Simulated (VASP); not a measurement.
Wanted: the native input for a VASP 6.6.1 run.

```
Task                   : single point
Functional             : PBEsol
Potentials or basis    : VASP PAW PBE potentials, release 64 (Pb_d, Te)
Cutoff                 : 520 eV
k mesh                 : 7 × 7 × 7
Occupations            : fermi-dirac, width 0.05 eV
Spin                   : no spin polarisation
Dipole correction      : no
Further INCAR settings : ALGO = Normal; EDIFF = 1e-07; NBANDS = 17
```

The structure of TePb lies in POSCAR:

```
TePb
1.0
    3.9139274800      0.0000000000      0.0000000000
    0.0000000000      3.9139274800      0.0000000000
    0.0000000000      0.0000000000      3.9139274800
Pb Te
1 1
Direct
    0.0000000000      0.0000000000      0.0000000000
    0.5000000000      0.5000000000      0.5000000000
```

These files were run (other wordings do the same):

INCAR

```
PREC = Accurate
ENCUT = 520
EDIFF = 1E-7
ISMEAR = -1
SIGMA = 0.05
LREAL = False
LASPH = True
NELM = 100
ALGO = Normal
ISIF = 2
LWAVE = False
LCHARG = False
GGA = PS
NBANDS = 17
```

KPOINTS

```
regular mesh
0
Gamma
  7 7 7
```

Potentials or basis: VASP PAW PBE potentials, release 64 (Pb_d, Te).

The run is started by

```sh
$ cat potpaw_PBE.64/Pb_d/POTCAR potpaw_PBE.64/Te/POTCAR > POTCAR
$ mpirun -np 1 vasp_std > vasp.out
```

Results of the run:

```
Pressure               : 0.0 GPa
Band gap on the k mesh : zero (bands 10 and 11 overlap by 0.99 eV)
```

Caveat: the PAW data sets were made with another functional, which shifts forces and pressure a little; spin-orbit coupling is left out, which moves the levels of the heavy elements.

Wall time 8.9 s on 1 thread of Intel(R) Xeon(R) 6975P-C (Granite Rapids) (shared host), peak memory 0.17 GiB.
